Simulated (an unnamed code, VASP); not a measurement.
## One calculation of Al3Si2I, two programs

```xyz
6
Lattice="3.5422 -6.1363 0.0132 3.5422 6.1363 0.0132 -0.0117 0.0000 3.0760" Properties=species:S:1:pos:R:3 pbc="T T T"
Al    1.7652    3.0682    1.5446
Al    1.7652   -3.0682    1.5446
Al    3.5363    0.0000    1.5512
Si    3.5422   -2.0449    0.0132
Si    3.5422    2.0449    0.0132
I     0.0000    0.0000    0.0000
```

Change from the starting cell: species swapped into the YB2Ir3 type (C2/m, No. 12).

Alike in both runs: functional PBE; k mesh 2 × 2 × 3; occupations gaussian, width 0.15 eV; no spin polarisation.

The unnamed code relaxed the structure, and its values are those at the end. VASP's run is a single point on that final structure, the one shown.

```csv
,VASP,unnamed code
version,VASP 6.6.1,unnamed code
potentials or method,"VASP PAW PBE potentials, release 64 (Al, Si, I)","scalar-relativistic, plane waves, PAW"
plane-wave cutoff (eV),500,420
valence electrons in the cell,24,34
```

```csv
,VASP,unnamed code,unnamed code less VASP
gap on the k mesh at the Fermi level (eV),none,none,-
pressure (GPa),-0.2,-0.1,+0.03
```

A gap of «none» marks a metal or a gap that the smearing closes. With one functional, cell and mesh, what is left measures potentials, basis and numerics. VASP's potentials hold 24 valence electrons a cell and the unnamed code's 34, so a difference there can come from the potentials and not from the codes.

The k mesh is coarse, so the values compare programs but aren't converged. Neither program's run includes spin-orbit coupling.

How long it took:

|  | unnamed code | VASP |
| --- | --- | --- |
| wall time | 11 s | not given |
| run on | 1 thread | 1 core |
| processor | Arm Neoverse V2 | Intel Xeon 8259CL |
| launch command | `dft run input.yaml --threads 1 --pin off --max-ram 2560MiB --backend cpu --events-out ev --progress --plain --runs-dir out` | `mpirun -np 1 vasp_std > vasp.out` |

Each run was timed once on a shared host, so it is rough. The unnamed code's time covers its whole relaxation, of 8 steps. The unnamed code was a development build. These times show the scale of the cost.
